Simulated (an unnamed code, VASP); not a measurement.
# BN: VASP beside the unnamed code

```xyz
4
Lattice="2.5412 0.0000 0.0000 -1.2706 2.2007 0.0000 0.0000 0.0000 4.2029" Properties=species:S:1:pos:R:3 pbc="T T T"
B     0.0000    1.4671    0.0052
B     1.2706    0.7336    2.1066
N     0.0000    1.4671    1.5793
N     1.2706    0.7336    3.6807
```

Alike in both runs: functional PBE; dispersion D3(BJ); k mesh 12 × 12 × 6; occupations gaussian, width 0.02 eV; no spin polarisation.

The unnamed code relaxed the structure, and its values are those at the end. VASP's run is a single point on that final structure, the one shown.

|  | VASP | unnamed code |
| --- | --- | --- |
| version | VASP 6.6.1 | unnamed code |
| potentials or method | VASP PAW PBE potentials, release 64 (B, N) | scalar-relativistic, plane waves, PAW |
| plane-wave cutoff (eV) | 600 | 420 |
| valence electrons in the cell | 16 | 16 |

The unnamed code gave:

```
gap on the k mesh at the Fermi level (eV) : 5.19
least direct gap on the mesh (eV)         : 8.31
pressure (GPa)                            : 0.0
```

Question: Which values does VASP return?

Answer: gap on the k mesh at the Fermi level (eV): 5.18; least direct gap on the mesh (eV): 8.31; pressure (GPa): 0.2.

Cost of the runs:

|  | VASP | unnamed code |
| --- | --- | --- |
| wall time | not given | 2.8 s |
| run on | 1 core | 4 threads |
| processor | Intel Xeon 8259CL | Intel Xeon 6975P-C (Granite Rapids) |
| launch command | `mpirun -np 1 vasp_std > vasp.out` | `dft run input.yaml --threads 4 --pin off --max-ram 12288MiB --backend cpu --events-out ev --progress --plain --runs-dir out` |

Each time is that of a single run on a host shared with other jobs, which can slow it. The unnamed code's time covers its whole relaxation, of 7 steps. The unnamed code was a development build.
